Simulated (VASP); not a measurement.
Input of a VASP 6.6.1 run:

The input INCAR:

```
SYSTEM = BaSbPb
PREC     = Accurate       ! precision mode
ENCUT    = 400            ! plane-wave cutoff, eV
EDIFF    = 1E-6           ! SCF threshold, eV
ISMEAR   = -1             ! smearing method
SIGMA    = 0.1            ! smearing width, eV
LREAL    = .FALSE.        ! projectors in reciprocal space
LASPH    = .TRUE.         ! aspherical terms in the spheres
NELM     = 120            ! most SCF steps
ALGO     = Normal         ! electronic algorithm
ISIF     = 2              ! what is computed and relaxed
LWAVE    = .FALSE.        ! write WAVECAR
LCHARG   = .TRUE.         ! write CHGCAR
GGA      = PS             ! functional
LELF     = .TRUE.         ! ELF
LVHAR    = .TRUE.       
NBANDS   = 38             ! bands
GGA_COMPAT= .FALSE.
```

The input KPOINTS:

```
regular mesh
0
G
  3 3 2
  0 0 0
```

Contents of POSCAR:

```
BaSbPb
1.0
    5.0324040000      0.0000000000      0.0000000000
   -2.5162020000      4.3581920000      0.0000000000
    0.0000000000      0.0000000000     10.1905920000
Sb Pb Ba
2 2 2
Direct
    0.3157690117      0.6481885149      0.7531527118
    0.6643670612      0.3304982892      0.2501695682
    0.3365831817      0.6679132080      0.2514664506
    0.6662494710      0.3338104425      0.7491151643
    0.0041444284     -0.0011289085     -0.0005509984
    0.0048744509      0.0135482787      0.5016468131
```

Potentials or basis: VASP PAW PBE potentials, release 64 (Sb, Pb_d, Ba_sv).

Launch:

```bash
$ cat potpaw_PBE.64/Sb/POTCAR potpaw_PBE.64/Pb_d/POTCAR potpaw_PBE.64/Ba_sv/POTCAR > POTCAR
$ mpirun -np 1 vasp_std > vasp.out
```

(1) What does it give for the pressure?

(2) Estimate the largest force.

(3) Predict the band gap on the k mesh.

Results:

(1) 0.2 GPa.

(2) 0.651 eV/Å.

(3) zero (bands 29 and 30 overlap by 0.97 eV).

Caveat: the k points lie up to 0.48 Å⁻¹ apart, too coarse for converged energies and pressures of a metal; the PAW data sets were made with another functional, which shifts forces and pressure a little; spin-orbit coupling is left out, which moves the levels of the heavy elements.

Cost: the PBEsol single point behind this (6 atoms in its input) needed 76 s of wall time on one MPI rank of Intel Xeon (Emerald Rapids). The host was shared with other jobs.
